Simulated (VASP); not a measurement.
# Ge (Pm-3m) in VASP: relaxation of cell and atoms with PBE

Aim: the relaxation of cell and atoms of Ge with PBE.

Everything below comes from runs of VASP 6.6.1. Logs are shortened: lines on timing, memory, paths and dates and some standing lists are left out, and cuts for length are marked.

### 1 The cell of the first run

Symmetry: Pm-3m, No. 221, cubic system. The conventional cell has a = 2.708 Å, b = 2.708 Å, c = 2.708 Å, α = 90.00°, β = 90.00°, γ = 90.00°. Ge (site symmetry m-3m) has 6 Ge at 2.71 Å within 3.6 Å.

The cell was generated, and may not be a known phase.

### 2 Relaxation of cell and atoms, PBE

INCAR reads:

```
SYSTEM = Ge
ALGO     = Normal         ! electronic algorithm
EDIFF    = 1E-6           ! SCF threshold, eV
EDIFFG   = -0.01          ! ionic threshold
ENCUT    = 600            ! plane-wave cutoff, eV
GGA      = PE             ! functional
IBRION   = 2              ! ionic algorithm
ISIF     = 3              ! what is computed and relaxed
ISMEAR   = 0              ! smearing method
LASPH    = .True.         ! aspherical terms in the spheres
LCHARG   = .False.        ! write CHGCAR
LREAL    = .False.        ! projectors in reciprocal space
LWAVE    = .False.        ! write WAVECAR
NELM     = 100            ! most SCF steps
NSW      = 100            ! ionic steps
PREC     = Accurate       ! precision mode
SIGMA    = 0.1            ! smearing width, eV
```

KPOINTS reads:

```
k-points
0
Gamma
  20 20 20
  0 0 0
```

POSCAR reads:

```
Ge
1.0
    2.7083171151      0.0000000000      0.0000000000
    0.0000000000      2.7083171151      0.0000000000
    0.0000000000      0.0000000000      2.7083171151
Ge
1
Direct
    0.0000000000      0.0000000000      0.0000000000
```

Potentials or basis: VASP PAW PBE potentials, release 64 (Ge_d).

Command:

```console
$ cat potpaw_PBE.64/Ge_d/POTCAR > POTCAR
$ mpirun -np 1 vasp_std > vasp.out
```

OUTCAR:

```text
SYSTEM = Ge
   EDIFF = 1E-6
   EDIFFG = -0.01
   ENCUT = 600
   GGA = PE
   IBRION = 2
   ISIF = 3
   ISMEAR = 0
   LASPH = .True.
   LREAL = .False.
   NELM = 100
   NSW = 100
   PREC = Accurate

 ion  position               nearest neighbor table
   1  0.000  0.000  0.000-

  LATTYP: Found a simple cubic cell.
 ALAT       =     2.7083171151

  Lattice vectors:

 A1 = (   2.7083171151,   0.0000000000,   0.0000000000)
 A2 = (   0.0000000000,   2.7083171151,   0.0000000000)
 A3 = (   0.0000000000,   0.0000000000,   2.7083171151)

Analysis of symmetry for initial positions (statically):
=====================================================================
 Subroutine PRICEL returns:
 Original cell was already a primitive cell.

 Routine SETGRP: Setting up the symmetry group for a
 simple cubic supercell.

 Subroutine GETGRP returns: Found 48 space group operations
 (whereof 48 operations were pure point group operations)
 out of a pool of 48 trial point group operations.

The static configuration has the point symmetry O_h .

Analysis of symmetry for dynamics (positions and initial velocities):
=====================================================================
 Subroutine PRICEL returns:
 Original cell was already a primitive cell.

 Routine SETGRP: Setting up the symmetry group for a
 simple cubic supercell.

 Subroutine GETGRP returns: Found 48 space group operations
 (whereof 48 operations were pure point group operations)
 out of a pool of 48 trial point group operations.

The dynamic configuration has the point symmetry O_h .

 Subroutine INISYM returns: Found 48 space group operations
 (whereof 48 operations are pure point group operations),
 and found     1 'primitive' translations

----------------------------------------------------------------------------------------

                                     Primitive cell

  volume of cell :      19.8655

  direct lattice vectors                    reciprocal lattice vectors
     2.708317115  0.000000000  0.000000000     0.369232980  0.000000000  0.000000000
     0.000000000  2.708317115  0.000000000     0.000000000  0.369232980  0.000000000
     0.000000000  0.000000000  2.708317115     0.000000000  0.000000000  0.369232980

  length of vectors
     2.708317115  2.708317115  2.708317115     0.369232980  0.369232980  0.369232980

[... 95 lines left out ...]
   IALGO  =     38    algorithm
   IMIX   =      4    mixing-type and parameters
     AMIX     =   0.40;   BMIX     =  1.00
     AMIX_MAG =   1.60;   BMIX_MAG =  1.00
  volume/ion in A,a.u.               =      19.87       134.06
  Fermi-wavevector in a.u.,A,eV,Ry     =   1.456861  2.753067 28.877587  2.122443
  Thomas-Fermi vector in A             =   2.573729
   LORBIT       =      0    0 simple, 1 ext, 2 COOP (PROOUT), +10 PAW based schemes
   GGA     = PE    functional components
   LHFCALC =     F    Hartree Fock is set to
   AEXX    =    0.0000 exact exchange contribution
   IVDW    =     0    specifies the selected vdW correction
   LEPSILON=     F    determine dielectric tensor
   LRPA    =     F    only Hartree local field effects (RPA)
 conjugate gradient relaxation of ions
 non-spin polarized calculation
 Gauss-broadening in eV      SIGMA  =   0.10
  energy-cutoff  :      600.00
  volume of cell :       19.87
 maximum number of plane-waves:       691
 NGX is ok and might be reduce to    24

--------------------------------------- Ionic step        1  -------------------------------------------

 number of electron      13.9999993 magnetization

 Free energy of the ion-electron system (eV)
  ---------------------------------------------------
  ext. energy  EPLUGINS =         0.00000000
  ---------------------------------------------------
  free energy    TOTEN  =        -4.27098158 eV

  energy without entropy =       -4.26849179  energy(sigma->0) =       -4.26973669

------------------------ aborting loop because EDIFF is reached ----------------------------------------

  FORCE on cell =-STRESS in cart. coord.  units (eV):
  Direction    XX          YY          ZZ          XY          YZ          ZX
  --------------------------------------------------------------------------------------
  -------------------------------------------------------------------------------------
  Total        0.0161959      0.0161959      0.0161959      0.0000000     -0.0000000      0.0000000
  in kB        1.3062193      1.3062193      1.3062193      0.0000000     -0.0000000      0.0000000
  external PRESSURE =       1.3062193 kB  Pullay stress =       0.0000000 kB
[... 127 lines left out ...]
--------------------------------------- Ionic step        5  -------------------------------------------

 number of electron      13.9999995 magnetization

 Free energy of the ion-electron system (eV)
  ---------------------------------------------------
  ext. energy  EPLUGINS =         0.00000000
  ---------------------------------------------------
  free energy    TOTEN  =        -4.27104132 eV

  energy without entropy =       -4.26853717  energy(sigma->0) =       -4.26978924

 E-fermi :   5.8907     XC(G=0): -10.9057

 val. band max:        5.8770604569   @ k =   0.3000   0.3000   0.2000
 cond. band min:       5.9134887539   @ k =   0.4500   0.4500   0.4000
 fundamental gap:      0.0364282970
 Fermi energy:         5.8907314197

 k-point     1 :       0.0000    0.0000    0.0000
  band No.  band energies     occupation
      1     -18.7627      2.00000
      2     -18.7627      2.00000
      3     -18.5201      2.00000
      4     -18.5201      2.00000
      5     -18.5201      2.00000
      6      -6.8168      2.00000
      7      12.4887      0.00000
      8      12.4887      0.00000
      9      12.4887      0.00000
     10      15.9252      0.00000
     11      15.9252      0.00000
[... 309 lines left out ...]
 k-point    24 :       0.2000    0.1000    0.0000
  band No.  band energies     occupation
      1     -18.7453      2.00000
      2     -18.6897      2.00000
      3     -18.5490      2.00000
      4     -18.5414      2.00000
      5     -18.5242      2.00000
      6      -5.8457      2.00000
      7       7.0976      0.00000
      8      10.9360      0.00000
      9      13.4017      0.00000
     10      17.4597      0.00000
     11      20.0298      0.00000

 [... further k-points ...]

------------------------ aborting loop because EDIFF is reached ----------------------------------------

  FORCE on cell =-STRESS in cart. coord.  units (eV):
  Direction    XX          YY          ZZ          XY          YZ          ZX
  --------------------------------------------------------------------------------------
  -------------------------------------------------------------------------------------
  Total       -0.0035088     -0.0035088     -0.0035088      0.0000000      0.0000000      0.0000000
  in kB       -0.2820471     -0.2820471     -0.2820471      0.0000000      0.0000000      0.0000000
  external PRESSURE =      -0.2820471 kB  Pullay stress =       0.0000000 kB
[... 16 lines left out ...]
  FREE ENERGIE OF THE ION-ELECTRON SYSTEM (eV)
  ---------------------------------------------------
  free  energy   TOTEN  =        -4.2710413243 eV

  energy  without entropy=       -4.2685371656  energy(sigma->0) =       -4.26978924

 reached required accuracy - stopping structural energy minimisation
```

CONTCAR:

```text
Ge
   1.00000000000000
     2.7113418972535985   -0.0000000000000000    0.0000000000000000
     0.0000000000000000    2.7113418972535985   -0.0000000000000000
     0.0000000000000000   -0.0000000000000000    2.7113418972535985
  Ge
     1
Direct
     0.0000000000000000    0.0000000000000000    0.0000000000000000

  0.00000000E+00  0.00000000E+00  0.00000000E+00
```

Run time: 41 s. Hardware: 1 thread of Intel Xeon 6975P-C (Granite Rapids), shared host; peak memory 0.2 GiB.

Results:

```
Free energy                           : -4.2710 eV
Relaxed volume                        : 19.93 Å³/atom
Relaxed cell                          : a = 2.711 Å, b = 2.711 Å, c = 2.711 Å, α = 90.00°, β = 90.00°, γ = 90.00°
Space group after relaxing (to 0.1 Å) : Pm-3m (No. 221)
Energy gained by relaxing             : 0.1 meV/atom
Ionic steps                           : 5
Pressure after relaxing               : 0.0 GPa
Band gap on the k mesh                : zero (bands 7 and 8 overlap by 9.10 eV)
```

Final structure:
```
CELL_PARAMETERS angstrom
2.71134 0.00000 0.00000
0.00000 2.71134 0.00000
0.00000 0.00000 2.71134
ATOMIC_POSITIONS crystal
Ge 0.00000 0.00000 0.00000
```

The gap in the log of VASP goes by the Fermi energy; the results here count the filled bands.